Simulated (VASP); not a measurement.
# Co (Fd-3m) in VASP: single point with PBE

Aim: the single point of Co with PBE.

Everything below comes from runs of VASP 6.6.1. Logs are shortened: lines on timing, memory, paths and dates and some standing lists are left out, and cuts for length are marked.

### 1 The cell of the first run

Symmetry: Fd-3m, No. 227, cubic system. The conventional cell has a = 4.007 Å, b = 4.007 Å, c = 4.007 Å, α = 90.00°, β = 90.00°, γ = 90.00°. Co (site symmetry -43m) has 4 Co at 1.74 Å within 2.3 Å.

This isn't the form of Co at room conditions, which is hcp.

### 2 Single point, PBE, collinear spin, ferromagnetic start

File INCAR:

```
ALGO = Normal
EDIFF = 1E-6
ENCUT = 690
GGA = PE
GGA_COMPAT = False
ISIF = 2
ISMEAR = -1
ISPIN = 2
LASPH = True
LCHARG = False
LMAXMIX = 4
LORBIT = 11
LREAL = False
LWAVE = False
MAGMOM = 1.7 1.7
NBANDS = 28
NELM = 200
PREC = Accurate
SIGMA = 0.08
```

File KPOINTS:

```
k-points
0
Gamma
  16 16 16
```

File POSCAR:

```
Co
1.0
    0.0000000000      2.0035540329      2.0035540329
    2.0035540329      0.0000000000      2.0035540329
    2.0035540329      2.0035540329      0.0000000000
Co
2
Direct
   -0.1250000000     -0.1250000000     -0.1250000000
    0.1250000000      0.1250000000      0.1250000000
```

Potentials or basis: VASP PAW PBE potentials, release 64 (Co_sv).

The run is started by

```sh
$ cat potpaw_PBE.64/Co_sv/POTCAR > POTCAR
$ mpirun -np 1 vasp_std > vasp.out
```

OUTCAR:

```text
EDIFF = 1E-6
   ENCUT = 690
   GGA = PE
   ISIF = 2
   ISMEAR = -1
   ISPIN = 2
   LASPH = True
   LORBIT = 11
   LREAL = False
   NELM = 200
   PREC = Accurate

 ion  position               nearest neighbor table
   1  0.875  0.875  0.875-   2 1.74   2 1.74   2 1.74   2 1.74
   2  0.125  0.125  0.125-   1 1.74   1 1.74   1 1.74   1 1.74

  LATTYP: Found a face centered cubic cell.
 ALAT       =     4.0071080658

  Lattice vectors:

 A1 = (   0.0000000000,   2.0035540329,   2.0035540329)
 A2 = (   2.0035540329,   0.0000000000,   2.0035540329)
 A3 = (   2.0035540329,   2.0035540329,   0.0000000000)

Analysis of symmetry for initial positions (statically):
=====================================================================
 Subroutine PRICEL returns:
 Original cell was already a primitive cell.

 Routine SETGRP: Setting up the symmetry group for a
 face centered cubic supercell.

 Subroutine GETGRP returns: Found 48 space group operations
 (whereof 12 operations were pure point group operations)
 out of a pool of 48 trial point group operations.

The static configuration has the point symmetry D_3d.
 The point group associated with its full space group is O_h .

Analysis of symmetry for dynamics (positions and initial velocities):
=====================================================================
 Subroutine PRICEL returns:
 Original cell was already a primitive cell.

 Routine SETGRP: Setting up the symmetry group for a
 face centered cubic supercell.

 Subroutine GETGRP returns: Found 48 space group operations
 (whereof 12 operations were pure point group operations)
 out of a pool of 48 trial point group operations.

The dynamic configuration has the point symmetry D_3d.
 The point group associated with its full space group is O_h .

Analysis of structural, dynamic, and magnetic symmetry:
=====================================================================
 Subroutine PRICEL returns:
 Original cell was already a primitive cell.

 Routine SETGRP: Setting up the symmetry group for a
 face centered cubic supercell.

 Subroutine GETGRP returns: Found 48 space group operations
 (whereof 12 operations were pure point group operations)
 out of a pool of 48 trial point group operations.

The overall configuration has the point symmetry D_3d.
 The point group associated with its full space group is O_h .

 Subroutine INISYM returns: Found 48 space group operations
[... 117 lines left out ...]
     AMIX_MAG =   1.60;   BMIX_MAG =  1.00
  volume/ion in A,a.u.               =       8.04        54.27
  Fermi-wavevector in a.u.,A,eV,Ry     =   2.100987  3.970290 60.058121  4.414147
  Thomas-Fermi vector in A             =   3.090762
   LORBIT       =     11    0 simple, 1 ext, 2 COOP (PROOUT), +10 PAW based schemes
   GGA     = PE    functional components
   LHFCALC =     F    Hartree Fock is set to
   AEXX    =    0.0000 exact exchange contribution
   IVDW    =     0    specifies the selected vdW correction
   LEPSILON=     F    determine dielectric tensor
   LRPA    =     F    only Hartree local field effects (RPA)
 spin polarized calculation
  energy-cutoff  :      690.00
  volume of cell :       16.09
 maximum number of plane-waves:       684
   NGX = 13   NGY = 13   NGZ = 13

 number of electron      33.9999979 magnetization      -0.0089541

 number of electron      33.9999979 magnetization       0.0000630

 Free energy of the ion-electron system (eV)
  ---------------------------------------------------
  ext. energy  EPLUGINS =         0.00000000
  ---------------------------------------------------
  free energy    TOTEN  =        -3.52385724 eV

  energy without entropy =       -3.48909580  energy(sigma->0) =       -3.50647652

 E-fermi :  18.4826     XC(G=0): -15.5478

 val. band max:       18.4825198846   @ k =  -0.3750   0.1250   0.0000
 cond. band min:      18.4825909218   @ k =  -0.3750   0.1250   0.0000
 fundamental gap:      0.0000710372
 Fermi energy:        18.4825539044

 spin component 1

 k-point     1 :       0.0000    0.0000    0.0000
  band No.  band energies     occupation
      1     -79.3973      1.00000
      2     -77.4987      1.00000
      3     -42.8921      1.00000
      4     -42.8921      1.00000
      5     -42.8921      1.00000
      6     -40.8940      1.00000
[... 733 lines left out ...]
     27      43.3924      0.00000
     28      44.8856      0.00000

 [... further k-points ...]

 spin component 2

 k-point     1 :       0.0000    0.0000    0.0000
  band No.  band energies     occupation
      1     -79.3972      1.00000
      2     -77.4986      1.00000
      3     -42.8920      1.00000
      4     -42.8919      1.00000
      5     -42.8919      1.00000
      6     -40.8939      1.00000
[... 733 lines left out ...]
     27      43.3923      0.00000
     28      44.8843      0.00000

 [... further k-points ...]

------------------------ aborting loop because EDIFF is reached ----------------------------------------

  FORCE on cell =-STRESS in cart. coord.  units (eV):
  Direction    XX          YY          ZZ          XY          YZ          ZX
  --------------------------------------------------------------------------------------
  -------------------------------------------------------------------------------------
  Total       32.9717244     32.9717244     32.9717244      0.0000000     -0.0000000     -0.0000000
  in kB     3284.1204010   3284.1204010   3284.1204010      0.0000000     -0.0000000     -0.0000000
  external PRESSURE =    3284.1204010 kB  Pullay stress =       0.0000000 kB

 VOLUME and BASIS-vectors are now :
 -----------------------------------------------------------------------------
  energy-cutoff  :      690.00
  volume of cell :       16.09
      direct lattice vectors                 reciprocal lattice vectors
     0.000000000  2.003554033  2.003554033    -0.249556534  0.249556534  0.249556534
     2.003554033  0.000000000  2.003554033     0.249556534 -0.249556534  0.249556534
     2.003554033  2.003554033  0.000000000     0.249556534  0.249556534 -0.249556534

 POSITION                                       TOTAL-FORCE (eV/Angst)
 -----------------------------------------------------------------------------------
      3.50622      3.50622      3.50622         0.000000      0.000000      0.000000
      0.50089      0.50089      0.50089        -0.000000     -0.000000     -0.000000
 -----------------------------------------------------------------------------------
    total drift:                                0.000000      0.000000      0.000000

  FREE ENERGIE OF THE ION-ELECTRON SYSTEM (eV)
  ---------------------------------------------------
  free  energy   TOTEN  =        -3.5238572442 eV

  energy  without entropy=       -3.4890957958  energy(sigma->0) =       -3.50647652

 total charge

# of ion       s       p       d       tot
------------------------------------------
    1        2.447   6.293   7.255  15.994
    2        2.447   6.293   7.255  15.994
--------------------------------------------------
tot          4.894  12.585  14.509  31.988

 magnetization (x)

# of ion       s       p       d       tot
------------------------------------------
    1       -0.000   0.000   0.000   0.000
    2       -0.000   0.000   0.000   0.000
--------------------------------------------------
tot         -0.000   0.000   0.000   0.000
```

stdout:

```text
POSCAR found type information on POSCAR Co
 POSCAR found :  1 types and       2 ions
 scaLAPACK will be used
 LDA part: xc-table for (Slater+PW92), standard interpolation
 POSCAR, INCAR and KPOINTS ok, starting setup
 FFT: planning ... GRIDC
 FFT: planning ... GRID_SOFT
 FFT: planning ... GRID
 WAVECAR not read
 entering main loop
```

Wall time 1.9 min (1 thread of Intel Xeon Platinum 8488C (Sapphire Rapids), shared host); peak memory 0.24 GiB.

What came out:

* Free energy: -3.5239 eV
* Pressure: 328.4 GPa
* Band gap on the k mesh: zero (filled and empty bands overlap)
* Net moment: 0.00 μB per cell
* Valence electrons inside the program's atomic spheres: Co 15.99

Caveat: atoms lie so close that the PAW spheres overlap strongly, which falsifies energies and pressures; the cell stands under pressure; the moments typed at the start vanished in this run.
